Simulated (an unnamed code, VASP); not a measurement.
**HfN: VASP beside the unnamed code**

```xyz
2
Lattice="0.0000 2.2576 2.2576 2.2576 0.0000 2.2576 2.2576 2.2576 0.0000" Properties=species:S:1:pos:R:3 pbc="T T T"
Hf    0.0000    0.0000    0.0000
N     2.2576    2.2576    2.2576
```

Alike in both runs: functional r2SCAN; dispersion rVV10; k mesh 16 × 16 × 16; occupations gaussian, width 0.1 eV; no spin polarisation.

The unnamed code relaxed the structure, and its values are those at the end. VASP's run is a single point on that final structure, the one shown.

|  | VASP | unnamed code |
| --- | --- | --- |
| version | VASP 6.6.1 | unnamed code |
| potentials or method | VASP PAW PBE potentials, release 64 (Hf_pv, N) | scalar-relativistic, plane waves, PAW |
| plane-wave cutoff (eV) | 660 | 500 |
| valence electrons in the cell | 15 | 31 |

VASP gave:

```
gap on the k mesh at the Fermi level (eV) : none
pressure (GPa)                            : -2.0
```

Task: Estimate the unnamed code's values.

Result: gap on the k mesh at the Fermi level (eV): none; pressure (GPa): 0.0.

VASP's potentials were made for PBE, not for r2SCAN. A gap of «none» marks a metal or a gap that the smearing closes. VASP's potentials hold 15 valence electrons a cell and the unnamed code's 31, so a difference there can come from the potentials and not from the codes.

Spin-orbit coupling is off throughout.

Time and hardware:

- unnamed code: 18 s of wall time on 4 threads of an Intel Xeon Platinum 8375C (Ice Lake), started by `dft run input.yaml --threads 4 --pin off --max-ram 10240MiB --backend cpu --events-out ev --progress --plain --runs-dir out`.

Each run was timed once on a host shared with other jobs, which can slow it. The unnamed code's time covers its whole relaxation, of 5 steps. The unnamed code was a development build.
